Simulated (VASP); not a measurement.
# LiPS3 (P3m1) in VASP: single point with PBE

Aim: the single point of LiPS3 with PBE.

All numbers are computed with VASP 6.6.1; they aren't measurements. Logs are shortened: lines on timing, memory, paths and dates and some standing lists are left out, and cuts for length are marked.

## (1) The cell of the first run

It takes space group P3m1 (No. 156, trigonal). Conventional cell: a = 4.172 Å, b = 4.172 Å, c = 5.820 Å, α = 90.00°, β = 90.00°, γ = 120.00°. Li (site symmetry 3m) has 8 S at 2.58 to 3.24 Å within 3.4 Å. Within 3.0 Å of P (site symmetry 3m) lie 7 S at 2.27 to 2.82 Å. S (site symmetry 3m) has 3 Li at 2.66 Å and 3 P at 2.82 Å and 6 S at 3.19 to 3.20 Å within 3.5 Å. Within 3.3 Å of S (site symmetry 3m) lie 3 P at 2.49 Å and 2 Li at 2.58 to 3.24 Å and 6 S at 2.90 to 3.20 Å. S (site symmetry 3m) has 1 P at 2.27 Å and 3 Li at 2.59 Å and 3 S at 2.90 Å within 3.0 Å.

The cell was generated, and may not be a known phase.

## (2) Single point, PBE

File INCAR:

```
SYSTEM = LiPS3
PREC = Accurate
ENCUT = 750
EDIFF = 1E-6
ISMEAR = 0
SIGMA = 0.15
LREAL = .FALSE.
LASPH = .TRUE.
NELM = 120
ALGO = Normal
ISIF = 2
LWAVE = .FALSE.
LCHARG = .FALSE.
GGA = PE
NBANDS = 21
GGA_COMPAT = .FALSE.
```

File KPOINTS:

```
Automatic mesh
0
G
  3 3 2
  0 0 0
```

File POSCAR:

```
LiPS3
1.0
    4.1719435296      0.0000000027      0.0000000000
   -2.0859717671      3.6130090784      0.0000000000
    0.0000000000      0.0000000000      5.8202638013
Li P S
1 1 3
Direct
    0.3333333333      0.6666666667      0.7929985972
    0.6666666667      0.3333333333      0.2391358144
    0.0000000000      0.0000000000     -0.0113428727
    0.3333333333      0.6666666667      0.3501386242
    0.6666666667      0.3333333333      0.6290698369
```

Potentials or basis: VASP PAW PBE potentials, release 64 (Li_sv, P, S).

Started as:

```sh
cat potpaw_PBE.64/Li_sv/POTCAR potpaw_PBE.64/P/POTCAR potpaw_PBE.64/S/POTCAR > POTCAR
mpirun -np 1 vasp_std > vasp.out
```

OUTCAR:

```text
SYSTEM = LiPS3
   PREC = Accurate
   ENCUT = 750
   EDIFF = 1E-6
   ISMEAR = 0
   LREAL = .FALSE.
   LASPH = .TRUE.
   NELM = 120
   ISIF = 2
   GGA = PE

 ion  position               nearest neighbor table
   1  0.333  0.667  0.793-   4 2.58   5 2.59   5 2.59   5 2.59   3 2.66   3 2.66   3 2.66
   2  0.667  0.333  0.239-   5 2.27   4 2.49   4 2.49   4 2.49   3 2.82   3 2.82   3 2.82
   3  0.000  0.000  0.989-   1 2.66   1 2.66   1 2.66   2 2.82   2 2.82   2 2.82
   4  0.333  0.667  0.350-   2 2.49   2 2.49   2 2.49   1 2.58
   5  0.667  0.333  0.629-   2 2.27   1 2.59   1 2.59   1 2.59

  LATTYP: Found a hexagonal cell.
 ALAT       =     4.1719435296
 C/A-ratio  =     1.3950964964

  Lattice vectors:

 A1 = (   4.1719435296,   0.0000000027,   0.0000000000)
 A2 = (  -2.0859717671,   3.6130090784,   0.0000000000)
 A3 = (   0.0000000000,   0.0000000000,   5.8202638013)

Analysis of symmetry for initial positions (statically):
=====================================================================
 Subroutine PRICEL returns:
 Original cell was already a primitive cell.

 Routine SETGRP: Setting up the symmetry group for a
 hexagonal supercell.

 Subroutine GETGRP returns: Found  6 space group operations
 (whereof  6 operations were pure point group operations)
 out of a pool of 24 trial point group operations.

The static configuration has the point symmetry C_3v.

Analysis of symmetry for dynamics (positions and initial velocities):
=====================================================================
 Subroutine PRICEL returns:
 Original cell was already a primitive cell.

 Routine SETGRP: Setting up the symmetry group for a
 hexagonal supercell.

 Subroutine GETGRP returns: Found  6 space group operations
 (whereof  6 operations were pure point group operations)
 out of a pool of 24 trial point group operations.

The dynamic configuration has the point symmetry C_3v.

 Subroutine INISYM returns: Found  6 space group operations
 (whereof  6 operations are pure point group operations),
 and found     1 'primitive' translations

----------------------------------------------------------------------------------------

                                     Primitive cell

  volume of cell :      87.7304
[... 73 lines left out ...]
   LASPH  =      T    aspherical Exc in radial PAW
   ENCUT  =  750.0 eV  55.12 Ry    7.42 a.u.   9.32  9.32 13.00*2*pi/ulx,y,z
   NELM   =    120;   NELMIN=  2; NELMDL= -5     # of ELM steps
   EDIFF  = 0.1E-05   stopping-criterion for ELM
   LREAL  =      F    real-space projection
   EDIFFG = 0.1E-04   stopping-criterion for IOM
   NSW    =      0    number of steps for IOM
   IBRION =     -1    ionic relax: 0-MD 1-quasi-New 2-CG
   NFREE  =      0    steps in history (QN), initial steepest desc. (CG)
   ISIF   =      2    stress and relaxation
   ISYM   =      2    0-nonsym 1-usesym 2-fastsym
   POTIM  = 0.5000    time-step for ionic-motion
   TEBEG  =    0.0;   TEEND  =   0.0 temperature during run
   PSTRESS=    0.0 pullay stress
   NELECT =      26.0000    total number of electrons
   NUPDOWN=      -1.0000    fix difference up-down
   EMIN   =  10.00;   EMAX   =-10.00  energy-range for DOS
   EFERMI =   0.00;   METHOD = LEGACY
   ISMEAR =     0;   SIGMA  =   0.15  broadening in eV -4-tet -1-fermi 0-gaus
   EFERMI_NEDOS =   21; number of points for ismear=-14 and -15
   IALGO  =     38    algorithm
   IMIX   =      4    mixing-type and parameters
     AMIX     =   0.40;   BMIX     =  1.00
     AMIX_MAG =   1.60;   BMIX_MAG =  1.00
  volume/ion in A,a.u.               =      17.55       118.41
  Fermi-wavevector in a.u.,A,eV,Ry     =   1.091480  2.062599 16.209018  1.191329
  Thomas-Fermi vector in A             =   2.227726
   LORBIT       =      0    0 simple, 1 ext, 2 COOP (PROOUT), +10 PAW based schemes
   GGA     = PE    functional components
   LHFCALC =     F    Hartree Fock is set to
   AEXX    =    0.0000 exact exchange contribution
   IVDW    =     0    specifies the selected vdW correction
   LEPSILON=     F    determine dielectric tensor
   LRPA    =     F    only Hartree local field effects (RPA)
 non-spin polarized calculation
 Gauss-broadening in eV      SIGMA  =   0.15
  energy-cutoff  :      750.00
  volume of cell :       87.73
 maximum number of plane-waves:      4130
 NGX is ok and might be reduce to    40

 number of electron      26.0000000 magnetization

 Free energy of the ion-electron system (eV)
  ---------------------------------------------------
  ext. energy  EPLUGINS =         0.00000000
  ---------------------------------------------------
  free energy    TOTEN  =       -19.08604189 eV

  energy without entropy =      -19.06388880  energy(sigma->0) =      -19.07496535

 E-fermi :   4.9349     XC(G=0):  -9.7552

 val. band max:        4.7870233375   @ k =   0.3333   0.0000   0.5000
 cond. band min:       5.0898179117   @ k =   0.3333   0.0000   0.0000
 fundamental gap:      0.3027945743
 Fermi energy:         4.9349327365

 k-point     1 :       0.0000    0.0000    0.0000
  band No.  band energies     occupation
      1     -40.3759      2.00000
      2     -10.4742      2.00000
      3      -7.0535      2.00000
      4      -6.7662      2.00000
      5      -2.9726      2.00000
      6       0.3816      2.00000
[... 133 lines left out ...]
     20      12.4669      0.00000
     21      13.3939      0.00000

------------------------ aborting loop because EDIFF is reached ----------------------------------------

  FORCE on cell =-STRESS in cart. coord.  units (eV):
  Direction    XX          YY          ZZ          XY          YZ          ZX
  --------------------------------------------------------------------------------------
  -------------------------------------------------------------------------------------
  Total       -0.0276776     -0.0276776     -0.5299224     -0.0000000      0.0000000     -0.0000000
  in kB       -0.5054618     -0.5054618     -9.6777123     -0.0000000      0.0000000     -0.0000000
  external PRESSURE =      -3.5628786 kB  Pullay stress =       0.0000000 kB

 VOLUME and BASIS-vectors are now :
 -----------------------------------------------------------------------------
  energy-cutoff  :      750.00
  volume of cell :       87.73
      direct lattice vectors                 reciprocal lattice vectors
     4.171943530  0.000000003  0.000000000     0.239696437  0.138388803  0.000000000
    -2.085971767  3.613009078  0.000000000    -0.000000000  0.276777605  0.000000000
     0.000000000  0.000000000  5.820263801     0.000000000  0.000000000  0.171813518

 POSITION                                       TOTAL-FORCE (eV/Angst)
 -----------------------------------------------------------------------------------
     -0.00000      2.40867      4.61546         0.000000     -0.000000     -0.054091
      2.08597      1.20434      1.39183        -0.000000      0.000000      0.101733
      0.00000      0.00000      5.75425        -0.000000      0.000000     -0.039124
     -0.00000      2.40867      2.03790        -0.000000      0.000000      0.067347
      2.08597      1.20434      3.66135         0.000000      0.000000     -0.075865
 -----------------------------------------------------------------------------------
    total drift:                               -0.000000      0.000000      0.000185

  FREE ENERGIE OF THE ION-ELECTRON SYSTEM (eV)
  ---------------------------------------------------
  free  energy   TOTEN  =       -19.0860418908 eV

  energy  without entropy=      -19.0638887998  energy(sigma->0) =      -19.07496535
```

stdout:

```text
POSCAR found type information on POSCAR LiP S
 POSCAR found :  3 types and       5 ions
 scaLAPACK will be used
 LDA part: xc-table for (Slater+PW92), standard interpolation
 POSCAR, INCAR and KPOINTS ok, starting setup
 FFT: planning ... GRIDC
 FFT: planning ... GRID_SOFT
 FFT: planning ... GRID
 WAVECAR not read
 entering main loop
```

Run time: 28 s. Hardware: 1 thread of Intel Xeon 8481C, shared host; peak memory 0.27 GiB.

Results:

```
Free energy            : -19.0860 eV
Pressure               : -0.4 GPa
Largest force          : 0.102 eV/Å
Band gap on the k mesh : zero (bands 13 and 14 overlap by 1.19 eV)
```

Forces in eV/Å, atoms in the order of the input:
```
Li   0.000  0.000 -0.054
P    0.000  0.000  0.102
S    0.000  0.000 -0.039
S    0.000  0.000  0.067
S    0.000  0.000 -0.076
```

Levels at points of the mesh, in eV from the Fermi level:
| k point | band 11 | band 12 | band 13 | band 14 | band 15 | band 16 |
| --- | --- | --- | --- | --- | --- | --- |
| (0.00, 0.00, 0.00) | -1.51 | -1.02 | -1.02 | -0.75 | 1.34 | 1.34 |
| (0.00, 0.00, 0.50) | -1.41 | -1.41 | -1.30 | -0.33 | 1.03 | 1.03 |

Caveat: the k points lie up to 0.58 Å⁻¹ apart, too coarse for converged energies and pressures of a metal.

The gap in the log of VASP goes by the Fermi energy; the results here count the filled bands.